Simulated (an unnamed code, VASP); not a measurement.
**CdSnO2: VASP beside the unnamed code**

```
Cd Sn O
1.0
     3.41071    0.00000    0.00000
    -1.70535    2.95376    0.00000
     0.00000    0.00000    6.09754
Cd Sn O
1 1 2
Direct
  0.00000 0.00000 0.50000
  0.00000 0.00000 0.00000
  0.33333 0.66667 0.72857
  0.66667 0.33333 0.27143
```

Alike in both runs: functional PBE; k mesh 6 × 6 × 4; occupations gaussian, width 0.1 eV; no spin polarisation.

The unnamed code relaxed the structure, and its values are those at the end. VASP's run is a single point on that final structure, the one shown.

```csv
,VASP,unnamed code
version,VASP 6.6.1,unnamed code
potentials or method,"VASP PAW PBE potentials, release 64 (Cd, Sn_d, O)","scalar-relativistic, plane waves, PAW"
plane-wave cutoff (eV),520,420
valence electrons in the cell,38,46
```

```tsv
	VASP	unnamed code	unnamed code less VASP
gap on the k mesh at the Fermi level (eV)	none	none	-
pressure (GPa)	0.4	0.0	-0.47
rms of the force components (eV/Å)	0.017	0.003	-0.0137
```

A gap of «none» marks a metal or a gap that the smearing closes. With one functional, cell and mesh, what is left measures potentials, basis and numerics. VASP's potentials hold 38 valence electrons a cell and the unnamed code's 46, so a difference there can come from the potentials and not from the codes.

Cost of the runs:

- unnamed code: 17 s of wall time on 1 thread of an Intel Xeon 6975P-C (Granite Rapids), started by `dft run input.yaml --threads 1 --pin off --max-ram 2048MiB --backend cpu --events-out ev --progress --plain --runs-dir out`.

Each run was timed once on a shared host, so it is rough. The unnamed code's time covers its whole relaxation, of 14 steps. The unnamed code was a development build. These times show the scale of the cost.
